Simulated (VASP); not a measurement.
# ZnSe (F-43m) in VASP: further runs

The runs below take ZnSe through vibrations by perturbation theory, with LDA.

All numbers are computed with VASP 6.6.1; they aren't measurements. Logs are shortened: lines on timing, memory, paths and dates and some standing lists are left out, and cuts for length are marked.

### Step 1. The cell of the first run

It takes space group F-43m (No. 216, cubic). The conventional cell has a = 5.511 Å, b = 5.511 Å, c = 5.511 Å, α = 90.00°, β = 90.00°, γ = 90.00°. Zn (site symmetry -43m) has 4 Se at 2.39 Å within 3.2 Å. Se (site symmetry -43m) has 4 Zn at 2.39 Å within 3.2 Å.

### Step 2. Vibrations by perturbation theory, LDA (20.93 Å³/atom)

INCAR reads:

```
SYSTEM = ZnSe
ALGO = Normal
EDIFF = 1E-8
ENCUT = 520
IBRION = 8
ISIF = 2
ISMEAR = 0
LASPH = .TRUE.
LCHARG = .FALSE.
LREAL = .FALSE.
LWAVE = .FALSE.
NELM = 80
NSW = 1
PREC = Accurate
SIGMA = 0.01
```

KPOINTS reads:

```
k-points
0
G
  8 8 8
  0 0 0
```

POSCAR reads:

```
ZnSe
1.0
    0.0000000000      2.7556383403      2.7556383403
    2.7556383403      0.0000000000      2.7556383403
    2.7556383403      2.7556383403      0.0000000000
Zn Se
1 1
Direct
    0.0000000000      0.0000000000      0.0000000000
    0.7500000000      0.7500000000      0.7500000000
```

Potentials or basis: VASP PAW LDA potentials, release 64 (Zn, Se).

On the command line:

```sh
> cat potpaw_LDA.64/Zn/POTCAR potpaw_LDA.64/Se/POTCAR > POTCAR
> mpirun -np 1 vasp_std > vasp.out
```

OUTCAR:

```text
SYSTEM = ZnSe
   EDIFF = 1E-8
   ENCUT = 520
   IBRION = 8
   ISIF = 2
   ISMEAR = 0
   LASPH = .TRUE.
   LREAL = .FALSE.
   NELM = 80
   NSW = 1
   PREC = Accurate

 ion  position               nearest neighbor table
   1  0.000  0.000  0.000-   2 2.39   2 2.39   2 2.39   2 2.39
   2  0.750  0.750  0.750-   1 2.39   1 2.39   1 2.39   1 2.39

  LATTYP: Found a face centered cubic cell.
 ALAT       =     5.5112766806

  Lattice vectors:

 A1 = (   0.0000000000,   2.7556383403,   2.7556383403)
 A2 = (   2.7556383403,   0.0000000000,   2.7556383403)
 A3 = (   2.7556383403,   2.7556383403,   0.0000000000)

Analysis of symmetry for initial positions (statically):
=====================================================================
 Subroutine PRICEL returns:
 Original cell was already a primitive cell.

 Routine SETGRP: Setting up the symmetry group for a
 face centered cubic supercell.

 Subroutine GETGRP returns: Found 24 space group operations
 (whereof 24 operations were pure point group operations)
 out of a pool of 48 trial point group operations.

The static configuration has the point symmetry T_d .

Analysis of symmetry for dynamics (positions and initial velocities):
=====================================================================
 Subroutine PRICEL returns:
 Original cell was already a primitive cell.

 Routine SETGRP: Setting up the symmetry group for a
 face centered cubic supercell.

 Subroutine GETGRP returns: Found 24 space group operations
 (whereof 24 operations were pure point group operations)
 out of a pool of 48 trial point group operations.

The dynamic configuration has the point symmetry T_d .

 Subroutine INISYM returns: Found 24 space group operations
 (whereof 24 operations are pure point group operations),
 and found     1 'primitive' translations

[... 546 lines left out ...]
  external PRESSURE =      27.5682975 kB  Pullay stress =       0.0000000 kB

 VOLUME and BASIS-vectors are now :
 -----------------------------------------------------------------------------
  energy-cutoff  :      520.00
  volume of cell :       41.85
      direct lattice vectors                 reciprocal lattice vectors
     0.000000000  2.755638340  2.755638340    -0.181446162  0.181446162  0.181446162
     2.755638340  0.000000000  2.755638340     0.181446162 -0.181446162  0.181446162
     2.755638340  2.755638340  0.000000000     0.181446162  0.181446162 -0.181446162

 POSITION                                       TOTAL-FORCE (eV/Angst)
 -----------------------------------------------------------------------------------
      0.00000      0.00000      0.00000         0.000000      0.000000      0.000000
      4.13346      4.13346      4.13346        -0.000000     -0.000000     -0.000000
 -----------------------------------------------------------------------------------
    total drift:                                0.000000      0.000000      0.000000

  FREE ENERGIE OF THE ION-ELECTRON SYSTEM (eV)
  ---------------------------------------------------
  free  energy   TOTEN  =        -7.3593040206 eV

  energy  without entropy=       -7.3593040206  energy(sigma->0) =       -7.35930402

[... ionic steps 2 to 3 ...]

--------------------------------------- Ionic step        4  -------------------------------------------

------------------------ aborting loop because EDIFF is reached ----------------------------------------

[... ionic steps 5 to 6 ...]

--------------------------------------- Ionic step        7  -------------------------------------------

 Free energy of the ion-electron system (eV)
  ---------------------------------------------------
  ---------------------------------------------------
  free energy    TOTEN  =        -0.08223988 eV

  energy without entropy =       -0.08223988

------------------------ aborting loop because EDIFF is reached ----------------------------------------

 INTERNAL STRAIN TENSOR  FOR ION    2  DIRECTION 1   (eV/Angst):
 -----------------------------------------------------------------------------
    -0.02058  0.00000  0.00000
     0.00000  0.01655  7.50983
     0.00000  7.50983  0.01655

 INTERNAL STRAIN TENSOR FOR ION    2 for displacements in x,y,z  (eV/Angst):
          X           Y           Z          XY          YZ          ZX
  --------------------------------------------------------------------------------
  x    -0.00000     0.00000     0.00000     0.00000     7.50983     0.00000
  y     0.00000     0.00000     0.00000     0.00000     0.00000     7.50983
  z     0.00000     0.00000    -0.00000     7.50983     0.00000     0.00000

 SECOND DERIVATIVES (NOT SYMMETRIZED)
 ------------------------------------
               1X          1Y          1Z          2X          2Y          2Z
  1X    -7.033515    0.000000    0.000000    7.033515    0.000000    0.000000
  1Y     0.000000   -7.033515    0.000000    0.000000    7.033515    0.000000
  1Z     0.000000    0.000000   -7.033515    0.000000    0.000000    7.033515
  2X     7.038325    0.000000    0.000000   -7.038325    0.000000    0.000000
  2Y     0.000000    7.038325    0.000000    0.000000   -7.038325    0.000000
  2Z     0.000000    0.000000    7.038325    0.000000    0.000000   -7.038325

 Eigenvectors and eigenvalues of the dynamical matrix
 ----------------------------------------------------

   1 f  =    6.933513 THz    43.564549 2PiTHz  231.277108 cm-1    28.674694 meV
             X         Y         Z           dx          dy          dz
      0.000000  0.000000  0.000000     0.739483   -0.000000    0.000000
      4.133458  4.133458  4.133458    -0.673176    0.000000    0.000000
[... 21 lines left out ...]
   6 f/i=    0.001180 THz     0.007413 2PiTHz    0.039353 cm-1     0.004879 meV
             X         Y         Z           dx          dy          dz
      0.000000  0.000000  0.000000     0.337830   -0.450579   -0.368801
      4.133458  4.133458  4.133458     0.371106   -0.494961   -0.405128

--------------------------------------------------------------------------------------------------------

 ELASTIC MODULI CONTR FROM IONIC RELAXATION (kBar)
 Direction    XX          YY          ZZ          XY          YZ          ZX
 --------------------------------------------------------------------------------
 XX          -0.0000      0.0000      0.0000     -0.0000      0.0000     -0.0000
 YY           0.0000     -0.0000     -0.0000     -0.0000     -0.0000     -0.0000
 ZZ           0.0000     -0.0000     -0.0000      0.0000     -0.0000     -0.0000
 XY          -0.0000     -0.0000      0.0000   -307.4725      0.0000      0.0000
 YZ           0.0000     -0.0000     -0.0000      0.0000   -307.4725      0.0000
 ZX          -0.0000     -0.0000     -0.0000      0.0000      0.0000   -307.4725
 --------------------------------------------------------------------------------
```

Wall time 2.5 min (1 thread of Intel Xeon Platinum 8259CL at 2.50GHz (Skylake/Cascade Lake), shared host); peak memory 0.27 GiB.

What came out:

| Property | Result |
| --- | --- |
| Highest phonon frequency at Γ, LO-TO splitting left out | 231 cm⁻¹ |

Phonon frequencies in cm⁻¹ (negative: imaginary):
```csv
q point,frequencies
"(0.000, 0.000, 0.000)",0 0 0 231 231 231
```

Caveat: the cell stands under pressure or tension, which shifts response properties.

### Step 3. Vibrations by perturbation theory, LDA (20.93 Å³/atom)

INCAR reads:

```
SYSTEM = ZnSe
  ALGO = Normal
  EDIFF = 1E-8
  ENCUT = 520
  GGA = CA
  IBRION = 8
  ISIF = 2
  ISMEAR = 0
  LASPH = .True.
  LCHARG = .False.
  LREAL = .False.
  LWAVE = .False.
  NELM = 80
  NSW = 1
  PREC = Accurate
  SIGMA = 0.01
```

KPOINTS reads:

```
k-points
0
Gamma
  8 8 8
  0 0 0
```

POSCAR is that of step 2.

Potentials or basis: VASP PAW LDA potentials, release 64 (Zn, Se).

On the command line:

```sh
> cat potpaw_LDA.64/Zn/POTCAR potpaw_LDA.64/Se/POTCAR > POTCAR
> mpirun -np 1 vasp_std > vasp.out
```

OUTCAR:

```text
SYSTEM = ZnSe
   EDIFF = 1E-8
   ENCUT = 520
   GGA = CA
   IBRION = 8
   ISIF = 2
   ISMEAR = 0
   LASPH = .True.
   LREAL = .False.
   NELM = 80
   NSW = 1
   PREC = Accurate

 ion  position               nearest neighbor table
   1  0.000  0.000  0.000-   2 2.39   2 2.39   2 2.39   2 2.39
   2  0.750  0.750  0.750-   1 2.39   1 2.39   1 2.39   1 2.39

  LATTYP: Found a face centered cubic cell.
 ALAT       =     5.5112766806

  Lattice vectors:

 A1 = (   0.0000000000,   2.7556383403,   2.7556383403)
 A2 = (   2.7556383403,   0.0000000000,   2.7556383403)
 A3 = (   2.7556383403,   2.7556383403,   0.0000000000)

Analysis of symmetry for initial positions (statically):
=====================================================================
 Subroutine PRICEL returns:
 Original cell was already a primitive cell.

 Routine SETGRP: Setting up the symmetry group for a
 face centered cubic supercell.

 Subroutine GETGRP returns: Found 24 space group operations
 (whereof 24 operations were pure point group operations)
 out of a pool of 48 trial point group operations.

The static configuration has the point symmetry T_d .

Analysis of symmetry for dynamics (positions and initial velocities):
=====================================================================
 Subroutine PRICEL returns:
 Original cell was already a primitive cell.

 Routine SETGRP: Setting up the symmetry group for a
 face centered cubic supercell.

 Subroutine GETGRP returns: Found 24 space group operations
 (whereof 24 operations were pure point group operations)
[... 570 lines left out ...]
    total drift:                                0.000000      0.000000      0.000000

  FREE ENERGIE OF THE ION-ELECTRON SYSTEM (eV)
  ---------------------------------------------------
  free  energy   TOTEN  =        -7.3593040206 eV

  energy  without entropy=       -7.3593040206  energy(sigma->0) =       -7.35930402

[... ionic steps 2 to 3 ...]

--------------------------------------- Ionic step        4  -------------------------------------------

------------------------ aborting loop because EDIFF is reached ----------------------------------------

[... ionic steps 5 to 6 ...]

--------------------------------------- Ionic step        7  -------------------------------------------

 Free energy of the ion-electron system (eV)
  ---------------------------------------------------
  ---------------------------------------------------
  free energy    TOTEN  =        -0.08223988 eV

  energy without entropy =       -0.08223988

------------------------ aborting loop because EDIFF is reached ----------------------------------------

 INTERNAL STRAIN TENSOR  FOR ION    2  DIRECTION 1   (eV/Angst):
 -----------------------------------------------------------------------------
    -0.02058  0.00000  0.00000
     0.00000  0.01655  7.50983
     0.00000  7.50983  0.01655

 INTERNAL STRAIN TENSOR FOR ION    2 for displacements in x,y,z  (eV/Angst):
          X           Y           Z          XY          YZ          ZX
  --------------------------------------------------------------------------------
  x    -0.00000     0.00000     0.00000     0.00000     7.50983     0.00000
  y     0.00000     0.00000     0.00000     0.00000     0.00000     7.50983
  z     0.00000     0.00000    -0.00000     7.50983     0.00000     0.00000

 SECOND DERIVATIVES (NOT SYMMETRIZED)
 ------------------------------------
               1X          1Y          1Z          2X          2Y          2Z
  1X    -7.033515    0.000000    0.000000    7.033515    0.000000    0.000000
  1Y     0.000000   -7.033515    0.000000    0.000000    7.033515    0.000000
  1Z     0.000000    0.000000   -7.033515    0.000000    0.000000    7.033515
  2X     7.038325    0.000000    0.000000   -7.038325    0.000000    0.000000
  2Y     0.000000    7.038325    0.000000    0.000000   -7.038325    0.000000
  2Z     0.000000    0.000000    7.038325    0.000000    0.000000   -7.038325

 Eigenvectors and eigenvalues of the dynamical matrix
 ----------------------------------------------------

   1 f  =    6.933513 THz    43.564549 2PiTHz  231.277108 cm-1    28.674694 meV
             X         Y         Z           dx          dy          dz
      0.000000  0.000000  0.000000     0.739483   -0.000000    0.000000
      4.133458  4.133458  4.133458    -0.673176    0.000000    0.000000
[... 21 lines left out ...]
   6 f/i=    0.001180 THz     0.007413 2PiTHz    0.039353 cm-1     0.004879 meV
             X         Y         Z           dx          dy          dz
      0.000000  0.000000  0.000000     0.337830   -0.450579   -0.368801
      4.133458  4.133458  4.133458     0.371106   -0.494961   -0.405128

--------------------------------------------------------------------------------------------------------

 ELASTIC MODULI CONTR FROM IONIC RELAXATION (kBar)
 Direction    XX          YY          ZZ          XY          YZ          ZX
 --------------------------------------------------------------------------------
 XX          -0.0000      0.0000      0.0000     -0.0000      0.0000     -0.0000
 YY           0.0000     -0.0000     -0.0000     -0.0000     -0.0000     -0.0000
 ZZ           0.0000     -0.0000     -0.0000      0.0000     -0.0000     -0.0000
 XY          -0.0000     -0.0000      0.0000   -307.4725      0.0000      0.0000
 YZ           0.0000     -0.0000     -0.0000      0.0000   -307.4725      0.0000
 ZX          -0.0000     -0.0000     -0.0000      0.0000      0.0000   -307.4725
 --------------------------------------------------------------------------------
```

OSZICAR:

```text
N       E                     dE             d eps       ncg     rms          rms(c)
DAV:   1     0.877543583037E+02    0.87754E+02   -0.89144E+03   754   0.162E+03
DAV:   2    -0.184858574276E+01   -0.89603E+02   -0.85498E+02   794   0.280E+02
DAV:   3    -0.761948938705E+01   -0.57709E+01   -0.57435E+01   939   0.707E+01
DAV:   4    -0.767634162306E+01   -0.56852E-01   -0.56840E-01   809   0.752E+00
[... 38 lines left out ...]
RMM:   7    -0.822374819509E-01    0.58277E-05    0.61718E-08  4331   0.114E-03    0.343E-04
RMM:   8    -0.822398575934E-01   -0.23756E-05    0.54501E-08  4419   0.430E-04    0.444E-05
RMM:   9    -0.822400177962E-01   -0.16020E-06   -0.34088E-09  4454   0.134E-04    0.163E-05
RMM:  10    -0.822398791163E-01    0.13868E-06    0.20057E-08  4055   0.396E-05    0.350E-06
RMM:  11    -0.822398775162E-01    0.16001E-08   -0.54444E-10  3885   0.137E-05    0.231E-06
 Linear response finished
```

Run time: 2.6 min. Hardware: 1 thread of Intel Xeon Platinum 8259CL at 2.50GHz (Skylake/Cascade Lake), shared host; peak memory 0.27 GiB.

What came out:

- Highest phonon frequency at Γ, LO-TO splitting left out: 231 cm⁻¹

Phonon frequencies in cm⁻¹ (negative: imaginary):
| q point | frequencies |
| --- | --- |
| (0.000, 0.000, 0.000) | 0 0 0 231 231 231 |

Caveat: the cell stands under pressure or tension, which shifts response properties.

(Continued in part 2 of 2.)
